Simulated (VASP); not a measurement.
A run of VASP 6.6.1 is set up as follows.

INCAR

```
PREC     = Accurate       # precision mode
ENCUT    = 520            # plane-wave cutoff, eV
EDIFF    = 1E-6           # SCF threshold, eV
ISMEAR   = -1             # smearing method
SIGMA    = 0.05           # smearing width, eV
LREAL    = Auto         
LASPH    = True           # aspherical terms in the spheres
NELM     = 100            # most SCF steps
ALGO     = Normal         # electronic algorithm
ISIF     = 2              # what is computed and relaxed
LWAVE    = False          # write WAVECAR
LCHARG   = False          # write CHGCAR
GGA      = PS             # functional
NBANDS   = 166            # bands
NELECT   = 258.0        
ISYM     = 0
```

KPOINTS

```
Automatic mesh
0
Gamma
  1 1 1
  0.25 0.25 0.25
```

The input POSCAR:

```
Si31C33
1.0
    8.7137060000      0.0000000000      0.0000000000
    0.0000000000      8.7137060000      0.0000000000
    0.0000000000      0.0000000000      8.7137060000
Si C
31 33
Direct
    0.9987240000      0.9992360000      0.9990360000
    0.9984110000      0.9989240000      0.4991030000
    0.9984110000      0.4993420000      0.9987340000
    0.9987520000      0.4994210000      0.4992420000
    0.4987790000      0.9989060000      0.9987030000
    0.4989270000      0.9992520000      0.4992300000
    0.4989380000      0.4994320000      0.9990730000
    0.2509480000      0.2514900000      0.9980960000
    0.2542240000      0.2547730000      0.4979040000
    0.2511940000      0.7510410000      0.9990360000
    0.2552350000      0.7470950000      0.5000300000
    0.7504710000      0.2517150000      0.9990660000
    0.7465030000      0.2558250000      0.5000350000
    0.7502560000      0.7508040000      0.9985850000
    0.7467430000      0.7472700000      0.4973530000
    0.2509390000      0.9983680000      0.2512410000
    0.2511910000      0.9993170000      0.7507850000
    0.2541950000      0.4981390000      0.2545140000
    0.2552330000      0.5003000000      0.7468610000
    0.7504890000      0.9993120000      0.2514720000
    0.7502620000      0.9988410000      0.7505560000
    0.7465620000      0.5002810000      0.2555510000
    0.7467460000      0.4975820000      0.7470420000
    0.9977850000      0.2514850000      0.2512430000
    0.9987630000      0.2517290000      0.7507690000
    0.9987480000      0.7510340000      0.2514840000
    0.9982720000      0.7508010000      0.7505380000
    0.4975710000      0.2547580000      0.2545200000
    0.4997150000      0.2558300000      0.7468160000
    0.4996910000      0.7470930000      0.2555940000
    0.4970370000      0.7472720000      0.7470370000
    0.4991890000      0.4996770000      0.4994300000
    0.1250000000      0.1255200000      0.1253090000
    0.1271850000      0.1277360000      0.6252010000
    0.1272010000      0.6254070000      0.1275030000
    0.1250920000      0.6255520000      0.6253500000
    0.6249030000      0.1277220000      0.1274940000
    0.6250340000      0.1256000000      0.6253510000
    0.6250440000      0.6255600000      0.1253900000
    0.6107270000      0.6112320000      0.6110470000
    0.3748420000      0.3753670000      0.1251170000
    0.3898520000      0.3903650000      0.6105150000
    0.3756360000      0.8732940000      0.1273450000
    0.3750410000      0.8758400000      0.6253930000
    0.8727590000      0.3761680000      0.1273460000
    0.8753200000      0.3755890000      0.6253990000
    0.8749180000      0.8754340000      0.1253670000
    0.8728490000      0.8734020000      0.6249030000
    0.3748440000      0.1253340000      0.3751370000
    0.3755950000      0.1276080000      0.8730640000
    0.3898150000      0.6107160000      0.3901470000
    0.3750570000      0.6255790000      0.8756350000
    0.8727460000      0.1276030000      0.3759240000
    0.8749040000      0.1255960000      0.8752170000
    0.8753340000      0.6256020000      0.3753640000
    0.8728580000      0.6251380000      0.8731640000
    0.1248140000      0.3753820000      0.3751580000
    0.1270130000      0.3761680000      0.8730790000
    0.1270240000      0.8733010000      0.3759480000
    0.1250360000      0.8754350000      0.8752100000
    0.6102320000      0.3903560000      0.3901540000
    0.6250800000      0.3755810000      0.8756250000
    0.6250910000      0.8758410000      0.3753670000
    0.6245800000      0.8733960000      0.8731690000
```

Potentials or basis: VASP PAW PBE potentials, release 64 (Si, C).

Command:

```sh
$ cat potpaw_PBE.64/Si/POTCAR potpaw_PBE.64/C/POTCAR > POTCAR
$ mpirun -np 1 vasp_std > vasp.out
```

**Question.** What does it give for the largest force?

**Answer.** 0.325 eV/Å.

Forces in eV/Å, atoms in the order of the input:
```
Si   0.159  0.164  0.159
Si   0.183  0.193  0.181
Si   0.185  0.180  0.184
Si   0.200  0.147  0.141
Si   0.182  0.194  0.186
Si   0.142  0.203  0.142
Si   0.142  0.145  0.199
Si  -0.076 -0.070  0.256
Si  -0.006 -0.011  0.144
Si  -0.097 -0.086  0.228
Si  -0.137 -0.064  0.226
Si  -0.080 -0.096  0.222
Si  -0.054 -0.147  0.228
Si  -0.068 -0.068  0.208
Si  -0.049 -0.052  0.252
Si  -0.071  0.245 -0.069
Si  -0.100  0.220 -0.081
Si  -0.003  0.141 -0.006
Si  -0.135  0.216 -0.061
Si  -0.083  0.219 -0.093
Si  -0.068  0.202 -0.063
Si  -0.063  0.222 -0.137
Si  -0.051  0.249 -0.048
Si   0.257 -0.071 -0.070
Si   0.221 -0.098 -0.077
Si   0.226 -0.085 -0.094
Si   0.207 -0.068 -0.063
Si   0.151 -0.009 -0.008
Si   0.227 -0.146 -0.055
Si   0.231 -0.064 -0.145
Si   0.252 -0.054 -0.047
C    0.125  0.133  0.140
C   -0.042 -0.034 -0.040
C   -0.072 -0.075 -0.031
C   -0.076 -0.023 -0.076
C   -0.021 -0.040 -0.047
C   -0.032 -0.073 -0.073
C   -0.048 -0.014 -0.047
C   -0.049 -0.041 -0.013
C    0.003  0.007 -0.001
C   -0.042 -0.038 -0.075
C   -0.098 -0.089 -0.153
C   -0.072 -0.066 -0.024
C   -0.057 -0.077 -0.066
C   -0.069 -0.068 -0.024
C   -0.084 -0.059 -0.069
C   -0.065 -0.058 -0.060
C   -0.065 -0.068 -0.083
C   -0.042 -0.075 -0.036
C   -0.061 -0.028 -0.070
C   -0.091 -0.147 -0.094
C   -0.057 -0.059 -0.080
C   -0.068 -0.025 -0.065
C   -0.059 -0.059 -0.060
C   -0.081 -0.063 -0.055
C   -0.066 -0.085 -0.066
C   -0.079 -0.041 -0.043
C   -0.020 -0.065 -0.068
C   -0.018 -0.065 -0.073
C   -0.057 -0.057 -0.062
C   -0.155 -0.088 -0.101
C   -0.065 -0.059 -0.086
C   -0.067 -0.081 -0.063
C   -0.077 -0.067 -0.072
```

Caveat: the cell carries a net charge on a neutralising background, which shifts energy and pressure; the PAW data sets were made with another functional, which shifts forces and pressure a little.

Timing: the PBEsol single point behind this (64 atoms in its input) took 12 min (wall time) on one MPI rank of Intel Xeon Platinum 8488C (Sapphire Rapids). The host was shared with other jobs, which can slow a run.
